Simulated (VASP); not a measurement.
Here is a VASP 6.6.1 calculation.

The input POSCAR:

```
RaS
1.0
    0.0000000000      3.3111703409      3.3111703409
    3.3111703409      0.0000000000      3.3111703409
    3.3111703409      3.3111703409      0.0000000000
Ra S
1 1
Direct
    0.5000000000      0.5000000000      0.5000000000
    0.0000000000      0.0000000000      0.0000000000
```

Contents of INCAR.step1:

```
SYSTEM = RaS
ALGO = Normal ; EDIFF = 1E-4
ENCUT = 520 ; GGA = PE
ISMEAR = 0 ; LASPH = .TRUE.
LCHARG = .FALSE. ; LREAL = .FALSE.
LWAVE = .TRUE. ; NBANDS = 15
NELM = 60 ; PREC = Accurate
SIGMA = 0.05
```

The input INCAR.step2:

```
SYSTEM = RaS
ALGO = Normal ; EDIFF = 1E-6
ENCUT = 520 ; ISIF = 2
ISMEAR = 0 ; ISTART = 1
LASPH = .TRUE. ; LCHARG = .FALSE.
LMIXTAU = .TRUE. ; LREAL = .FALSE.
LWAVE = .FALSE. ; METAGGA = R2SCAN
NBANDS = 15 ; NELM = 60
PREC = Accurate ; SIGMA = 0.05
```

KPOINTS

```
k-points
0
G
  6 6 6
  0 0 0
```

Potentials or basis: VASP PAW PBE potentials, release 64 (Ra_sv, S).

Run with:

```console
$ cat potpaw_PBE.64/Ra_sv/POTCAR potpaw_PBE.64/S/POTCAR > POTCAR
$ cp INCAR.step1 INCAR
$ mpirun -np 1 vasp_std > vasp.out
$ cp INCAR.step2 INCAR
$ mpirun -np 1 vasp_std > vasp.out
```

Predict the band gap on the k mesh.

2.79 eV.

Estimate the pressure.

0.0 GPa.

Caveat: the PAW data sets were made with another functional, which shifts forces and pressure a little; spin-orbit coupling is left out, which moves the levels of the heavy elements. A k mesh can miss the band edges.

Run time: the r2SCAN single point behind this (2 atoms in its input) needed 65 s of wall time on one MPI rank of Intel Xeon Platinum 8559C (Emerald Rapids). The host was shared with other jobs, which can slow a run.
